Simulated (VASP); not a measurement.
Here is a VASP 6.6.1 calculation.

File INCAR:

```
PREC = Accurate
ENCUT = 520
EDIFF = 1E-6
ISMEAR = 0
SIGMA = 0.1
LREAL = False
LASPH = True
NELM = 80
ALGO = Normal
ISIF = 2
LWAVE = False
LCHARG = False
GGA = PE
NBANDS = 15
```

File KPOINTS:

```
regular mesh
0
Gamma
  6 6 6
```

File POSCAR:

```
BaTe
1.0
   -3.4616970200      3.4616970200      1.8897003600
    3.4616970200     -3.4616970200      1.8897003600
    3.4616970200      3.4616970200     -1.8897003600
Ba Te
1 1
Direct
    0.2500000000      0.7500000000      0.5000000000
    0.0000000000      0.0000000000      0.0000000000
```

Potentials or basis: VASP PAW PBE potentials, release 64 (Ba_sv, Te).

The run is started by

```sh
$ cat potpaw_PBE.64/Ba_sv/POTCAR potpaw_PBE.64/Te/POTCAR > POTCAR
$ mpirun -np 1 vasp_std > vasp.out
```

Task: Predict the pressure.

Result: -1.9 GPa.

Task: What does it give for the band gap on the k mesh?

Result: 0.13 eV (least direct gap 0.31 eV).

Stress tensor (GPa, compression positive):
```
-4.64  0.00  0.00
 0.00 -4.64  0.00
 0.00  0.00  3.49
```

Caveat: the stress differs along the axes, from -5 to 3 GPa; semilocal functionals underestimate gaps, and a narrow one can read as zero; spin-orbit coupling is left out, which moves the levels of the heavy elements. A k mesh can miss the band edges.

Cost: the PBE single point behind this (2 atoms in its input) took 56 s of wall time on one MPI rank of Intel Xeon Platinum 8259CL (Skylake/Cascade Lake). The host was shared with other jobs, which can slow a run.
